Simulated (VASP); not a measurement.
Ba3ZnO4, 8 atoms in the cell. The structure is cubic, space group Pm-3m (No. 221). Conventional cell: a = 5.389 Å, b = 5.389 Å, c = 5.389 Å, α = 90.00°, β = 90.00°, γ = 90.00°. Within 3.6 Å of Ba (site symmetry 4/mmm) lie 6 O at 2.69 Å. Zn (site symmetry m-3m) has 6 O at 2.69 Å within 3.6 Å. Within 3.6 Å of O (site symmetry 4/mmm) lie 4 Ba at 2.69 Å and 2 Zn at 2.69 Å. O (site symmetry m-3m) has 6 Ba at 2.69 Å within 3.6 Å. The cell was generated, and may not be a known phase.

```yaml
Program: VASP 6.6.1
Task: single point
Functional: PBE
Potentials_or_basis: VASP PAW PBE potentials, release 64 (Ba_sv, Zn, O)
Cutoff: 520 eV
k_mesh: 4 × 4 × 4
Occupations: gaussian, width 0.1 eV
Spin: no spin polarisation
Dipole_correction: no
Further_INCAR_settings: ALGO = Normal; EDIFF = 1e-06; NBANDS = 43
```

Potentials or basis: VASP PAW PBE potentials, release 64 (Ba_sv, Zn, O).

Command:

```sh
$ cat potpaw_PBE.64/Ba_sv/POTCAR potpaw_PBE.64/Zn/POTCAR potpaw_PBE.64/O/POTCAR > POTCAR
$ mpirun -np 1 vasp_std > vasp.out
```

Hardware: 1 thread of Intel(R) Xeon(R) 6975P-C (Granite Rapids), with other jobs on the host.

**Question.** How long does it take, and how much memory?

**Answer.** Run time: 41 s on 1 thread of Intel(R) Xeon(R) 6975P-C (Granite Rapids), on a shared host, peak memory 0.26 GiB. Counts: scf iterations 16, k points 10.
